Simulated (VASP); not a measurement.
# NbCd3 (Pmm2) in VASP: single point with PBE

Aim: the single point of NbCd3 with PBE.

Everything below comes from runs of VASP 6.6.1. Logs are shortened: lines on timing, memory, paths and dates and some standing lists are left out, and cuts for length are marked.

## Step 1: The cell of the first run

It takes space group Pmm2 (No. 25, orthorhombic). The conventional cell has a = 4.215 Å, b = 4.215 Å, c = 4.215 Å, α = 90.00°, β = 90.00°, γ = 90.00°. Nb (site symmetry mm2) has 12 Cd at 2.91 to 3.05 Å within 3.8 Å. Cd (site symmetry mm2) has 4 Nb at 2.91 to 3.05 Å and 8 Cd at 2.91 to 3.05 Å within 3.8 Å. Cd (site symmetry mm2) has 4 Nb at 2.98 Å and 8 Cd at 2.98 Å within 3.9 Å. Within 3.8 Å of Cd (site symmetry mm2) lie 8 Cd at 2.91 to 3.05 Å and 4 Nb at 2.98 Å.

## Step 2: Single point, PBE

Contents of INCAR:

```
PREC     = Accurate       # precision mode
ENCUT    = 500            # plane-wave cutoff, eV
EDIFF    = 1E-6           # SCF threshold, eV
ISMEAR   = -1             # smearing method
SIGMA    = 0.1            # smearing width, eV
LREAL    = F              # projectors in reciprocal space
LASPH    = T              # aspherical terms in the spheres
NELM     = 120            # most SCF steps
ALGO     = Normal         # electronic algorithm
ISIF     = 2              # what is computed and relaxed
LWAVE    = F              # write WAVECAR
LCHARG   = F              # write CHGCAR
GGA      = PE             # functional
NBANDS   = 32             # bands
GGA_COMPAT= F
```

Contents of KPOINTS:

```
Automatic mesh
0
Gamma
  5 5 5
```

Contents of POSCAR:

```
NbCd3
1.0
    4.2150000000      0.0000000000      0.0000000000
    0.0000000000      4.2150000000      0.0000000000
    0.0000000000      0.0000000000      4.2150000000
Nb Cd
1 3
Direct
    0.0000000000      0.0000000000      0.0000000000
    0.0000000000      0.5000000000      0.5237247924
    0.5000000000      0.0000000000      0.5000000000
    0.5000000000      0.5000000000      0.0000000000
```

Potentials or basis: VASP PAW PBE potentials, release 64 (Nb_sv, Cd).

Started as:

```console
> cat potpaw_PBE.64/Nb_sv/POTCAR potpaw_PBE.64/Cd/POTCAR > POTCAR
> mpirun -np 1 vasp_std > vasp.out
```

OUTCAR:

```text
PREC = Accurate
   ENCUT = 500
   EDIFF = 1E-6
   ISMEAR = -1
   LREAL = F
   LASPH = T
   NELM = 120
   ISIF = 2
   GGA = PE

 ion  position               nearest neighbor table
   1  0.000  0.000  0.000-   2 2.91   2 2.91   4 2.98   3 2.98   3 2.98   4 2.98   3 2.98   4 2.98
                             3 2.98   4 2.98   2 3.05   2 3.05
   2  0.000  0.500  0.524-   1 2.91   4 2.91   1 2.91   4 2.91   3 2.98   3 2.98   3 2.98   3 2.98
                             1 3.05   4 3.05   4 3.05   1 3.05
   3  0.500  0.000  0.500-   1 2.98   4 2.98   1 2.98   4 2.98   4 2.98   4 2.98   1 2.98   1 2.98
                             2 2.98   2 2.98   2 2.98   2 2.98
   4  0.500  0.500  0.000-   2 2.91   2 2.91   3 2.98   3 2.98   1 2.98   3 2.98   3 2.98   1 2.98
                             1 2.98   1 2.98   2 3.05   2 3.05

  LATTYP: Found a simple cubic cell.
 ALAT       =     4.2150000000

  Lattice vectors:

 A1 = (   4.2150000000,   0.0000000000,   0.0000000000)
 A2 = (   0.0000000000,   4.2150000000,   0.0000000000)
 A3 = (   0.0000000000,   0.0000000000,   4.2150000000)

Analysis of symmetry for initial positions (statically):
=====================================================================
 Subroutine PRICEL returns:
 Original cell was already a primitive cell.

 Routine SETGRP: Setting up the symmetry group for a
 simple cubic supercell.

 Subroutine GETGRP returns: Found  4 space group operations
 (whereof  4 operations were pure point group operations)
 out of a pool of 48 trial point group operations.

The static configuration has the point symmetry C_2v.

Analysis of symmetry for dynamics (positions and initial velocities):
=====================================================================
 Subroutine PRICEL returns:
 Original cell was already a primitive cell.

 Routine SETGRP: Setting up the symmetry group for a
 simple cubic supercell.

 Subroutine GETGRP returns: Found  4 space group operations
 (whereof  4 operations were pure point group operations)
 out of a pool of 48 trial point group operations.

The dynamic configuration has the point symmetry C_2v.

 Subroutine INISYM returns: Found  4 space group operations
 (whereof  4 operations are pure point group operations),
 and found     1 'primitive' translations

----------------------------------------------------------------------------------------

[... 93 lines left out ...]
   LASPH  =      T    aspherical Exc in radial PAW
   ENCUT  =  500.0 eV  36.75 Ry    6.06 a.u.   7.68  7.68  7.68*2*pi/ulx,y,z
   NELM   =    120;   NELMIN=  2; NELMDL= -5     # of ELM steps
   EDIFF  = 0.1E-05   stopping-criterion for ELM
   LREAL  =      F    real-space projection
   EDIFFG = 0.1E-04   stopping-criterion for IOM
   NSW    =      0    number of steps for IOM
   IBRION =     -1    ionic relax: 0-MD 1-quasi-New 2-CG
   NFREE  =      0    steps in history (QN), initial steepest desc. (CG)
   ISIF   =      2    stress and relaxation
   ISYM   =      2    0-nonsym 1-usesym 2-fastsym
   POTIM  = 0.5000    time-step for ionic-motion
   TEBEG  =    0.0;   TEEND  =   0.0 temperature during run
   PSTRESS=    0.0 pullay stress
   NELECT =      49.0000    total number of electrons
   NUPDOWN=      -1.0000    fix difference up-down
   EMIN   =  10.00;   EMAX   =-10.00  energy-range for DOS
   EFERMI =   0.00;   METHOD = LEGACY
   ISMEAR =    -1;   SIGMA  =   0.10  broadening in eV -4-tet -1-fermi 0-gaus
   EFERMI_NEDOS =   21; number of points for ismear=-14 and -15
   IALGO  =     38    algorithm
   IMIX   =      4    mixing-type and parameters
     AMIX     =   0.40;   BMIX     =  1.00
     AMIX_MAG =   1.60;   BMIX_MAG =  1.00
  volume/ion in A,a.u.               =      18.72       126.34
  Fermi-wavevector in a.u.,A,eV,Ry     =   1.421268  2.685807 27.483802  2.020002
  Thomas-Fermi vector in A             =   2.542096
   LORBIT       =      0    0 simple, 1 ext, 2 COOP (PROOUT), +10 PAW based schemes
   GGA     = PE    functional components
   LHFCALC =     F    Hartree Fock is set to
   AEXX    =    0.0000 exact exchange contribution
   IVDW    =     0    specifies the selected vdW correction
   LEPSILON=     F    determine dielectric tensor
   LRPA    =     F    only Hartree local field effects (RPA)
 non-spin polarized calculation
  energy-cutoff  :      500.00
  volume of cell :       74.88
 maximum number of plane-waves:      1935
   NGX = 15   NGY = 15   NGZ = 15

 number of electron      49.0000032 magnetization

 Free energy of the ion-electron system (eV)
  ---------------------------------------------------
  ext. energy  EPLUGINS =         0.00000000
  ---------------------------------------------------
  free energy    TOTEN  =       -11.73841123 eV

  energy without entropy =      -11.65955012  energy(sigma->0) =      -11.69898067

 E-fermi :   5.1825     XC(G=0): -11.9524

 val. band max:        5.1421300282   @ k =   0.2000   0.2000   0.2000
 cond. band min:       5.4843804943   @ k =   0.0000   0.0000   0.0000
 fundamental gap:      0.3422504661
 Fermi energy:         5.1824771952

 k-point     1 :       0.0000    0.0000    0.0000
  band No.  band energies     occupation
      1     -49.6035      2.00000
      2     -25.6756      2.00000
      3     -25.6742      2.00000
      4     -25.6719      2.00000
      5      -4.4618      2.00000
      6      -4.2397      2.00000
[... 829 lines left out ...]
     31      10.6539      0.00000
     32      12.5657      0.00000

 [... further k-points ...]

------------------------ aborting loop because EDIFF is reached ----------------------------------------

  FORCE on cell =-STRESS in cart. coord.  units (eV):
  Direction    XX          YY          ZZ          XY          YZ          ZX
  --------------------------------------------------------------------------------------
  -------------------------------------------------------------------------------------
  Total        3.7840962      3.8184174      3.7830251      0.0000000      0.0000000      0.0000000
  in kB       80.9617732     81.6960843     80.9388575      0.0000000      0.0000000      0.0000000
  external PRESSURE =      81.1989050 kB  Pullay stress =       0.0000000 kB

 VOLUME and BASIS-vectors are now :
 -----------------------------------------------------------------------------
  energy-cutoff  :      500.00
  volume of cell :       74.88
      direct lattice vectors                 reciprocal lattice vectors
     4.215000000  0.000000000  0.000000000     0.237247924  0.000000000  0.000000000
     0.000000000  4.215000000  0.000000000     0.000000000  0.237247924  0.000000000
     0.000000000  0.000000000  4.215000000     0.000000000  0.000000000  0.237247924

 POSITION                                       TOTAL-FORCE (eV/Angst)
 -----------------------------------------------------------------------------------
      0.00000      0.00000      0.00000         0.000000      0.000000      0.454058
      0.00000      2.10750      2.20750         0.000000      0.000000     -0.657682
      2.10750      0.00000      2.10750         0.000000      0.000000     -0.096283
      2.10750      2.10750      0.00000         0.000000      0.000000      0.299907
 -----------------------------------------------------------------------------------
    total drift:                                0.000000     -0.000000     -0.000100

  FREE ENERGIE OF THE ION-ELECTRON SYSTEM (eV)
  ---------------------------------------------------
  free  energy   TOTEN  =       -11.7384112263 eV

  energy  without entropy=      -11.6595501172  energy(sigma->0) =      -11.69898067
```

OSZICAR:

```text
N       E                     dE             d eps       ncg     rms          rms(c)
DAV:   1     0.464586903009E+03    0.46459E+03   -0.25552E+04  1728   0.153E+03
DAV:   2     0.659301581246E+01   -0.45799E+03   -0.44312E+03  1856   0.482E+02
DAV:   3    -0.117773742036E+02   -0.18370E+02   -0.17757E+02  2544   0.960E+01
DAV:   4    -0.124391471492E+02   -0.66177E+00   -0.65897E+00  2416   0.148E+01
DAV:   5    -0.124513223502E+02   -0.12175E-01   -0.12171E-01  2488   0.188E+00    0.997E+00
DAV:   6    -0.118293392210E+02    0.62198E+00   -0.15165E+00  2224   0.110E+01    0.635E+00
DAV:   7    -0.117517117062E+02    0.77628E-01   -0.22337E-01  2152   0.350E+00    0.376E+00
DAV:   8    -0.117403955229E+02    0.11316E-01   -0.73566E-02  2272   0.219E+00    0.695E-01
DAV:   9    -0.117383012445E+02    0.20943E-02   -0.79423E-03  2440   0.669E-01    0.217E-01
DAV:  10    -0.117384103865E+02   -0.10914E-03   -0.89798E-04  1936   0.209E-01    0.378E-02
DAV:  11    -0.117384086768E+02    0.17097E-05   -0.47853E-05  2368   0.598E-02    0.122E-02
DAV:  12    -0.117384111103E+02   -0.24335E-05   -0.60394E-06  2048   0.209E-02    0.684E-03
DAV:  13    -0.117384112263E+02   -0.11606E-06   -0.45547E-07  1296   0.529E-03
   1 F= -.11738411E+02 E0= -.11698981E+02  d E =-.788611E-01
```

stdout:

```text
POSCAR found type information on POSCAR NbCd
 POSCAR found :  2 types and       4 ions
 scaLAPACK will be used
 LDA part: xc-table for (Slater+PW92), standard interpolation
 POSCAR, INCAR and KPOINTS ok, starting setup
 FFT: planning ... GRIDC
 FFT: planning ... GRID_SOFT
 FFT: planning ... GRID
 WAVECAR not read
 entering main loop
```

It took 42 s on 1 thread of Intel Xeon 8481C, shared host; peak memory 0.2 GiB.

What came out:

| Quantity | Value |
| --- | --- |
| Free energy | -11.7384 eV |
| Pressure | 8.1 GPa |
| Largest force | 0.658 eV/Å |
| Band gap on the k mesh | zero (an odd number of electrons rules out a gap without spin polarisation) |

Forces on the atoms (eV/Å):
```
Nb   0.000  0.000  0.454
Cd   0.000  0.000 -0.658
Cd   0.000  0.000 -0.096
Cd   0.000  0.000  0.300
```

Levels at points of the mesh, in eV from the Fermi level:
| k point | band 21 | band 22 | band 23 | band 24 | band 25 | band 26 | band 27 | band 28 |
| --- | --- | --- | --- | --- | --- | --- | --- | --- |
| (0.00, 0.00, 0.00) | -0.87 | -0.84 | 0.30 | 0.31 | 0.34 | 1.36 | 1.36 | 1.36 |

Caveat: the cell stands under pressure.

The gap in the log of VASP goes by the Fermi energy; the results here count the filled bands.